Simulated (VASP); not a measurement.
# Pb (Fm-3m) in VASP: single point with PBE

Aim: the single point of Pb with PBE.

Everything below comes from runs of VASP 6.6.1. Logs are shortened: lines on timing, memory, paths and dates and some standing lists are left out, and cuts for length are marked.

## Step 1: The cell of the first run

It takes space group Fm-3m (No. 225, cubic). Conventional cell: a = 5.041 Å, b = 5.041 Å, c = 5.041 Å, α = 90.00°, β = 90.00°, γ = 90.00°. Pb (site symmetry m-3m) has 12 Pb at 3.56 Å within 4.7 Å.

## Step 2: Single point, PBE

INCAR

```
SYSTEM = Pb
PREC     = Accurate       ! precision mode
ENCUT    = 500            ! plane-wave cutoff, eV
EDIFF    = 1E-6           ! SCF threshold, eV
ISMEAR   = 0              ! smearing method
SIGMA    = 0.1            ! smearing width, eV
LREAL    = .False.        ! projectors in reciprocal space
LASPH    = .True.         ! aspherical terms in the spheres
NELM     = 120            ! most SCF steps
ALGO     = Normal         ! electronic algorithm
ISIF     = 2              ! what is computed and relaxed
LWAVE    = .False.        ! write WAVECAR
LCHARG   = .True.         ! write CHGCAR
GGA      = PE             ! functional
LELF     = .True.         ! ELF
LVHAR    = .True.       
NBANDS   = 13             ! bands
GGA_COMPAT= .False.
```

KPOINTS

```
regular mesh
0
Gamma
  14 14 14
  0 0 0
```

POSCAR

```
Pb
1.0
    0.0000000000      2.5206222668      2.5206222668
    2.5206222668      0.0000000000      2.5206222668
    2.5206222668      2.5206222668      0.0000000000
Pb
1
Direct
    0.0000000000      0.0000000000      0.0000000000
```

Potentials or basis: VASP PAW PBE potentials, release 64 (Pb_d).

Launch:

```bash
> cat potpaw_PBE.64/Pb_d/POTCAR > POTCAR
> mpirun -np 1 vasp_std > vasp.out
```

OUTCAR:

```text
SYSTEM = Pb
   PREC = Accurate
   ENCUT = 500
   EDIFF = 1E-6
   ISMEAR = 0
   LREAL = .False.
   LASPH = .True.
   NELM = 120
   ISIF = 2
   GGA = PE

 ion  position               nearest neighbor table
   1  0.000  0.000  0.000-

  LATTYP: Found a face centered cubic cell.
 ALAT       =     5.0412445336

  Lattice vectors:

 A1 = (   0.0000000000,   2.5206222668,   2.5206222668)
 A2 = (   2.5206222668,   0.0000000000,   2.5206222668)
 A3 = (   2.5206222668,   2.5206222668,   0.0000000000)

Analysis of symmetry for initial positions (statically):
=====================================================================
 Subroutine PRICEL returns:
 Original cell was already a primitive cell.

 Routine SETGRP: Setting up the symmetry group for a
 face centered cubic supercell.

 Subroutine GETGRP returns: Found 48 space group operations
 (whereof 48 operations were pure point group operations)
 out of a pool of 48 trial point group operations.

The static configuration has the point symmetry O_h .

Analysis of symmetry for dynamics (positions and initial velocities):
=====================================================================
 Subroutine PRICEL returns:
 Original cell was already a primitive cell.

 Routine SETGRP: Setting up the symmetry group for a
 face centered cubic supercell.

 Subroutine GETGRP returns: Found 48 space group operations
 (whereof 48 operations were pure point group operations)
 out of a pool of 48 trial point group operations.

The dynamic configuration has the point symmetry O_h .

 Subroutine INISYM returns: Found 48 space group operations
 (whereof 48 operations are pure point group operations),
 and found     1 'primitive' translations

----------------------------------------------------------------------------------------

                                     Primitive cell

  volume of cell :      32.0297

  direct lattice vectors                    reciprocal lattice vectors
     0.000000000  2.520622267  2.520622267    -0.198363716  0.198363716  0.198363716
     2.520622267  0.000000000  2.520622267     0.198363716 -0.198363716  0.198363716
     2.520622267  2.520622267  0.000000000     0.198363716  0.198363716 -0.198363716

  length of vectors
     3.564698195  3.564698195  3.564698195     0.343576035  0.343576035  0.343576035

  position of ions in fractional coordinates (direct lattice)
     0.000000000  0.000000000  0.000000000

  ion indices of the primitive-cell ions
   primitive index   ion index
                 1           1

----------------------------------------------------------------------------------------

 KPOINTS: regular mesh

Automatic generation of k-mesh.
 Grid dimensions read from file:
 generate k-points for:   14   14   14

 Generating k-lattice:

  Cartesian coordinates                     Fractional coordinates (reciprocal lattice)
    -0.014168837  0.014168837  0.014168837     0.071428571  0.000000000  0.000000000
     0.014168837 -0.014168837  0.014168837     0.000000000  0.071428571  0.000000000
     0.014168837  0.014168837 -0.014168837     0.000000000  0.000000000  0.071428571

  Length of vectors
     0.024541145  0.024541145  0.024541145

  Shift w.r.t. Gamma in fractional coordinates (k-lattice)
     0.000000000  0.000000000  0.000000000

 Subroutine IBZKPT returns following result:
 ===========================================

 Found    104 irreducible k-points:

 Following reciprocal coordinates:
            Coordinates               Weight
  0.000000  0.000000  0.000000      1.000000
  0.071429  0.000000  0.000000      8.000000
  0.142857  0.000000  0.000000      8.000000
  0.214286  0.000000  0.000000      8.000000
  0.285714  0.000000  0.000000      8.000000
  0.357143  0.000000  0.000000      8.000000
[... 16 lines left out ...]
  0.214286  0.142857  0.000000     24.000000
  0.285714  0.142857  0.000000     24.000000
 [... further k-points ...]
   k-points           NKPTS =    104   k-points in BZ     NKDIM =    104   number of bands    NBANDS=     13
   number of dos      NEDOS =    301   number of ions     NIONS =      1
   total plane-waves  NPLWV =  21952
   dimension x,y,z NGX =    28 NGY =   28 NGZ =   28
   dimension x,y,z NGXF=    56 NGYF=   56 NGZF=   56
   ions per type =               1
   NGX,Y,Z   is equivalent  to a cutoff of  13.06, 13.06, 13.06 a.u.
   NGXF,Y,Z  is equivalent  to a cutoff of  26.12, 26.12, 26.12 a.u.
 SYSTEM =  Pb
   PREC   = accura    normal or accurate (medium, high low for compatibility)
   ISTART =      0    job   : 0-new  1-cont  2-samecut
   ICHARG =      2    charge: 1-file 2-atom 10-const
   ISPIN  =      1    spin polarized calculation?
   LNONCOLLINEAR =      F non collinear calculations
   LSORBIT =      F    spin-orbit coupling
   LASPH  =      T    aspherical Exc in radial PAW
   ENCUT  =  500.0 eV  36.75 Ry    6.06 a.u.   6.50  6.50  6.50*2*pi/ulx,y,z
   NELM   =    120;   NELMIN=  2; NELMDL= -5     # of ELM steps
   EDIFF  = 0.1E-05   stopping-criterion for ELM
   LREAL  =      F    real-space projection
   EDIFFG = 0.1E-04   stopping-criterion for IOM
   NSW    =      0    number of steps for IOM
   IBRION =     -1    ionic relax: 0-MD 1-quasi-New 2-CG
   NFREE  =      0    steps in history (QN), initial steepest desc. (CG)
   ISIF   =      2    stress and relaxation
   ISYM   =      2    0-nonsym 1-usesym 2-fastsym
   POTIM  = 0.5000    time-step for ionic-motion
   TEBEG  =    0.0;   TEEND  =   0.0 temperature during run
   PSTRESS=    0.0 pullay stress
   NELECT =      14.0000    total number of electrons
   NUPDOWN=      -1.0000    fix difference up-down
   EMIN   =  10.00;   EMAX   =-10.00  energy-range for DOS
   EFERMI =   0.00;   METHOD = LEGACY
   ISMEAR =     0;   SIGMA  =   0.10  broadening in eV -4-tet -1-fermi 0-gaus
   EFERMI_NEDOS =   21; number of points for ismear=-14 and -15
   IALGO  =     38    algorithm
   IMIX   =      4    mixing-type and parameters
     AMIX     =   0.40;   BMIX     =  1.00
     AMIX_MAG =   1.60;   BMIX_MAG =  1.00
  volume/ion in A,a.u.               =      32.03       216.15
  Fermi-wavevector in a.u.,A,eV,Ry     =   1.242414  2.347822 21.001859  1.543593
  Thomas-Fermi vector in A             =   2.376770
   LORBIT       =      0    0 simple, 1 ext, 2 COOP (PROOUT), +10 PAW based schemes
   GGA     = PE    functional components
   LHFCALC =     F    Hartree Fock is set to
   AEXX    =    0.0000 exact exchange contribution
   IVDW    =     0    specifies the selected vdW correction
   LEPSILON=     F    determine dielectric tensor
   LRPA    =     F    only Hartree local field effects (RPA)
 non-spin polarized calculation
 Gauss-broadening in eV      SIGMA  =   0.10
  energy-cutoff  :      500.00
  volume of cell :       32.03
 maximum number of plane-waves:       869
 NGX is ok and might be reduce to    28

 number of electron      14.0000003 magnetization

 Free energy of the ion-electron system (eV)
  ---------------------------------------------------
  ext. energy  EPLUGINS =         0.00000000
  ---------------------------------------------------
  free energy    TOTEN  =        -3.56891421 eV

  energy without entropy =       -3.56663333  energy(sigma->0) =       -3.56777377

 E-fermi :   6.6902     XC(G=0):  -9.9247

 val. band max:        6.6833922713   @ k =   0.3571   0.2857   0.0000
 cond. band min:       6.7385530468   @ k =  -0.2857   0.2857   0.0714
 fundamental gap:      0.0551607754
 Fermi energy:         6.6902045319

 k-point     1 :       0.0000    0.0000    0.0000
  band No.  band energies     occupation
      1     -10.3529      2.00000
      2     -10.3529      2.00000
      3     -10.3529      2.00000
      4     -10.2349      2.00000
      5     -10.2349      2.00000
      6      -4.7109      2.00000
      7      13.6758      0.00000
      8      13.6758      0.00000
      9      13.6758      0.00000
     10      16.4074      0.00000
     11      17.3309      0.00000
     12      18.7741      0.00000
     13      18.7741      0.00000

 k-point     2 :       0.0714    0.0000    0.0000
  band No.  band energies     occupation
      1     -10.3528      2.00000
      2     -10.3466      2.00000
      3     -10.3466      2.00000
      4     -10.2352      2.00000
      5     -10.2352      2.00000
      6      -4.6183      2.00000
      7      12.5408      0.00000
      8      13.5599      0.00000
      9      13.5599      0.00000
     10      16.1284      0.00000
     11      17.9126      0.00000
     12      18.9815      0.00000
     13      18.9815      0.00000

 k-point     3 :       0.1429    0.0000    0.0000
  band No.  band energies     occupation
      1     -10.3532      2.00000
      2     -10.3322      2.00000
      3     -10.3322      2.00000
      4     -10.2327      2.00000
      5     -10.2327      2.00000
      6      -4.3406      2.00000
      7      10.4824      0.00000
      8      13.2651      0.00000
      9      13.2651      0.00000
     10      15.7665      0.00000
     11      18.8746      0.00000
     12      19.4371      0.00000
     13      19.4477      0.00000

 k-point     4 :       0.2143    0.0000    0.0000
  band No.  band energies     occupation
      1     -10.3552      2.00000
      2     -10.3226      2.00000
      3     -10.3226      2.00000
      4     -10.2178      2.00000
      5     -10.2178      2.00000
      6      -3.8814      2.00000
      7       8.3656      0.00000
      8      12.8931      0.00000
      9      12.8931      0.00000
     10      15.5072      0.00000
     11      18.3987      0.00000
     12      19.0197      0.00000
     13      19.0197      0.00000

 k-point     5 :       0.2857    0.0000    0.0000
  band No.  band energies     occupation
      1     -10.3593      2.00000
      2     -10.3250      2.00000
      3     -10.3250      2.00000
      4     -10.1877      2.00000
      5     -10.1877      2.00000
      6      -3.2543      2.00000
      7       6.3880      1.99998
      8      12.5285      0.00000
      9      12.5285      0.00000
     10      15.3745      0.00000
     11      17.5052      0.00000
     12      18.4023      0.00000
     13      18.4023      0.00000
[... 257 lines left out ...]
 k-point    22 :       0.1429    0.1429    0.0000
  band No.  band energies     occupation
      1     -10.3786      2.00000
      2     -10.3058      2.00000
      3     -10.3058      2.00000
      4     -10.2625      2.00000
      5     -10.2152      2.00000
      6      -4.2174      2.00000
      7      11.2873      0.00000
      8      12.0929      0.00000
      9      12.0929      0.00000
     10      15.1403      0.00000
     11      16.9839      0.00000
     12      20.5976      0.00000
     13      20.9252      0.00000

 k-point    23 :       0.2143    0.1429    0.0000
  band No.  band energies     occupation
      1     -10.3863      2.00000
      2     -10.2923      2.00000
      3     -10.2862      2.00000
      4     -10.2662      2.00000
      5     -10.2016      2.00000
      6      -3.8801      2.00000
      7       9.7054      0.00000
      8      11.5724      0.00000
      9      11.8261      0.00000
     10      15.1422      0.00000
     11      16.1379      0.00000
     12      20.3242      0.00000
     13      21.3693      0.00000

 k-point    24 :       0.2857    0.1429    0.0000
  band No.  band energies     occupation
      1     -10.3860      2.00000
      2     -10.3031      2.00000
      3     -10.2796      2.00000
      4     -10.2432      2.00000
      5     -10.1755      2.00000
      6      -3.3672      2.00000
      7       7.7990      0.00000
      8      11.1814      0.00000
      9      11.3647      0.00000
     10      14.9717      0.00000
     11      16.4691      0.00000
     12      19.8760      0.00000
     13      20.7723      0.00000

 [... further k-points ...]

------------------------ aborting loop because EDIFF is reached ----------------------------------------

  FORCE on cell =-STRESS in cart. coord.  units (eV):
  Direction    XX          YY          ZZ          XY          YZ          ZX
  --------------------------------------------------------------------------------------
  -------------------------------------------------------------------------------------
  Total       -0.0095961     -0.0095961     -0.0095961      0.0000000      0.0000000     -0.0000000
  in kB       -0.4800114     -0.4800114     -0.4800114      0.0000000      0.0000000     -0.0000000
  external PRESSURE =      -0.4800114 kB  Pullay stress =       0.0000000 kB

 VOLUME and BASIS-vectors are now :
 -----------------------------------------------------------------------------
  energy-cutoff  :      500.00
  volume of cell :       32.03
      direct lattice vectors                 reciprocal lattice vectors
     0.000000000  2.520622267  2.520622267    -0.198363716  0.198363716  0.198363716
     2.520622267  0.000000000  2.520622267     0.198363716 -0.198363716  0.198363716
     2.520622267  2.520622267  0.000000000     0.198363716  0.198363716 -0.198363716

 POSITION                                       TOTAL-FORCE (eV/Angst)
 -----------------------------------------------------------------------------------
      0.00000      0.00000      0.00000         0.000000      0.000000      0.000000
 -----------------------------------------------------------------------------------
    total drift:                               -0.000000     -0.000000     -0.000000

  FREE ENERGIE OF THE ION-ELECTRON SYSTEM (eV)
  ---------------------------------------------------
  free  energy   TOTEN  =        -3.5689142100 eV

  energy  without entropy=       -3.5666333272  energy(sigma->0) =       -3.56777377
```

Run time: 27 s. Hardware: 1 thread of Intel Xeon (Emerald Rapids), shared host; peak memory 0.18 GiB.

What came out:

* Free energy: -3.5689 eV
* Pressure: 0.0 GPa
* Band gap on the k mesh: zero (bands 7 and 8 overlap by 8.44 eV)

Levels at points of the mesh, in eV from the Fermi level:
```tsv
k point	band 3	band 4	band 5	band 6	band 7	band 8	band 9	band 10	band 11	band 12
(0.00, 0.00, 0.00)	-17.04	-16.93	-16.93	-11.40	6.99	6.99	6.99	9.72	10.64	12.08
(0.50, 0.00, 0.00)	-17.03	-16.81	-16.81	-8.09	-3.95	5.28	5.28	8.98	9.19	10.88
(0.50, 0.50, 0.00)	-16.82	-16.78	-16.78	-6.80	-3.06	1.98	1.98	5.22	6.48	17.94
```

Caveat: spin-orbit coupling is left out, which moves the levels of the heavy elements.

The gap in the log of VASP goes by the Fermi energy; the results here count the filled bands.